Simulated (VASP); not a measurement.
AlO2:

```xyz
6
Lattice="2.2762 1.3142 3.6748 -2.2762 1.3142 3.6748 0.0000 -2.6284 3.6748" Properties=species:S:1:pos:R:3 pbc="T T T"
Al    0.0000    0.0000    8.7778
Al    0.0000    0.0000    2.1757
O     0.9824   -0.5672    3.9055
O     0.0000    1.1344    3.9055
O    -0.9824   -0.5672    3.9055
O     0.0000    0.0000   10.4330
```

| Quantity | Value |
| --- | --- |
| Program | VASP 6.6.1 |
| Task | relaxation of cell and atoms |
| Functional | PBE |
| Potentials or basis | VASP PAW PBE potentials, release 64 (Al, O) |
| Cutoff | 600 eV |
| k mesh | 6 × 6 × 6 |
| Occupations | gaussian, width 0.1 eV |
| Spin | no spin polarisation |

At the start: pressure 4.4 GPa; volume 10.99 Å³/atom.

Task: Where does the relaxation end?

Result: Over 25 steps the energy falls by 1575.4 meV/atom and the volume is 11.12 Å³/atom (+1.2 %); space group R-3m (No. 166, to 0.05 Å).

The path:
| step | energy change (eV) | largest force (eV/Å) | pressure (GPa) | volume (Å³) |
| --- | --- | --- | --- | --- |
| 1 | 0.0000 | 5.2654 | 4.42 | 65.96 |
| 2 | -3.3592 | 4.4342 | 3.79 | 68.44 |
| 3 | -3.6616 | 5.2804 | 8.93 | 69.08 |
| 4 | -5.3422 | 4.2232 | 5.51 | 71.45 |
| 5 | -7.3724 | 7.1401 | -1.70 | 76.39 |
| 6 | -7.8088 | 1.8149 | -11.97 | 78.51 |
| 7 | -7.8332 | 2.5995 | -9.93 | 78.05 |
| 8 | -8.1181 | 2.2639 | -4.31 | 74.93 |
| 9 | -8.2176 | 2.0349 | 2.13 | 72.03 |
| 10 | -8.3897 | 1.7796 | 0.72 | 71.61 |
| 11 | -8.8830 | 1.6522 | -2.42 | 70.35 |
| 12 | -8.6372 | 7.3922 | 3.67 | 67.87 |
| 13 | -9.0552 | 1.5323 | -2.94 | 69.79 |
| 14 | -9.1998 | 1.6059 | -2.12 | 68.83 |
| 15 | -9.2025 | 1.5936 | -2.56 | 69.02 |
| 16 | -9.3218 | 2.8929 | 0.59 | 66.89 |
| 17 | -9.3330 | 2.3326 | -0.39 | 67.34 |
| 18 | -9.4016 | 1.4681 | 2.05 | 66.02 |
| 19 | -9.4402 | 0.5234 | 0.71 | 66.47 |
| 20 | -9.4403 | 0.4734 | 0.75 | 66.45 |
| 21 | -9.4510 | 0.1016 | -0.29 | 66.87 |
| 22 | -9.4517 | 0.0861 | -0.10 | 66.79 |
| 23 | -9.4519 | 0.0522 | 0.02 | 66.74 |
| 24 | -9.4519 | 0.0494 | 0.03 | 66.74 |
| 25 | -9.4521 | 0.0379 | 0.05 | 66.73 |

Final structure:
```
CELL_PARAMETERS angstrom
2.83258 1.63539 2.40090
-2.83258 1.63539 2.40090
0.00000 -3.27079 2.40090
ATOMIC_POSITIONS crystal
Al 0.75410 0.75410 0.75410
Al 0.24573 0.24573 0.24573
O 0.50069 0.00163 0.50069
O 0.50069 0.50069 0.00163
O 0.00163 0.50069 0.50069
O 0.99987 0.99987 0.99987
```

Time and hardware: the PBE cell relaxation behind this (6 atoms in its input) took 15 min of wall time on one MPI rank of Intel Xeon Platinum 8488C (Sapphire Rapids). Launch command: `mpirun -np 1 vasp_std > vasp.out`. The host was shared with other jobs.
